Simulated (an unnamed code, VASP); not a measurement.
## Two plane-wave programs on RbSrCl3

Contents of INCAR:

```
  PREC = Accurate
  ENCUT = 520
  EDIFF = 1E-6
  ISMEAR = 0
  SIGMA = 0.05
  LREAL = F
  LASPH = T
  NELM = 100
  ALGO = Normal
  ISIF = 2
  LWAVE = F
  LCHARG = F
  GGA = CA
  NBANDS = 28
```

Contents of KPOINTS:

```
regular mesh
0
Gamma
  4 4 4
```

Contents of POSCAR:

```
RbSrCl3
1.0
    5.6963040000      0.0000000000      0.0000000000
    0.0000000000      5.6963040000      0.0000000000
    0.0000000000      0.0000000000      5.6963040000
Rb Sr Cl
1 1 3
Direct
    0.5000000000      0.5000000000      0.5219440535
    0.0000000000      0.0000000000      0.0000000000
    0.5000000000      0.0000000000      0.0000000000
    0.0000000000      0.5000000000      0.0000000000
    0.0000000000      0.0000000000      0.5000000000
```

Input for the unnamed code:

```yaml
crystal:
  lattice:
    - [5.696304, 0.0, 0.0]
    - [0.0, 5.696304, 0.0]
    - [0.0, 0.0, 5.696304]
  atoms:
    - { symbol: Rb, position: [0.5, 0.5, 0.5219440535] }
    - { symbol: Sr, position: [0.0, 0.0, 0.0] }
    - { symbol: Cl, position: [0.5, 0.0, 0.0] }
    - { symbol: Cl, position: [0.0, 0.5, 0.0] }
    - { symbol: Cl, position: [0.0, 0.0, 0.5] }
basis:
  ecutwfc: 420
kpoints:
  mp_grid: { grid: [4, 4, 4] }
hamiltonian:
  xc: lda
scf:
  occupations: { method: gaussian, width: 0.05 }
output:
  forces: true
  stress: true
  eigenvalues: true
```

Change from the starting cell: all Rb atoms moved +0.125 Å, as atom 1 along Cartesian [0 0 1].

Alike in both runs: task single point; functional LDA; k mesh 4 × 4 × 4; occupations gaussian, width 0.05 eV; no spin polarisation.

```csv
,VASP,unnamed code
version,VASP 6.6.1,unnamed code
potentials or method,"VASP PAW LDA potentials, release 64 (Rb_sv, Sr_sv, Cl)","scalar-relativistic, plane waves, PAW"
plane-wave cutoff (eV),520,420
valence electrons in the cell,40,40
```

```tsv
	VASP	unnamed code	unnamed code less VASP
gap on the k mesh at the Fermi level (eV)	4.23	4.22	-0.009
least direct gap on the mesh (eV)	4.44	4.44	-0.001
pressure (GPa)	-2.2	-2.3	-0.07
rms of the force components (eV/Å)	0.021	0.021	+0.0001
```

LDA's correlation is that of Perdew and Zunger in VASP and of Perdew and Wang (1992) in the unnamed code. Atom by atom the forces differ by 0.000 eV/Å (rms over components).
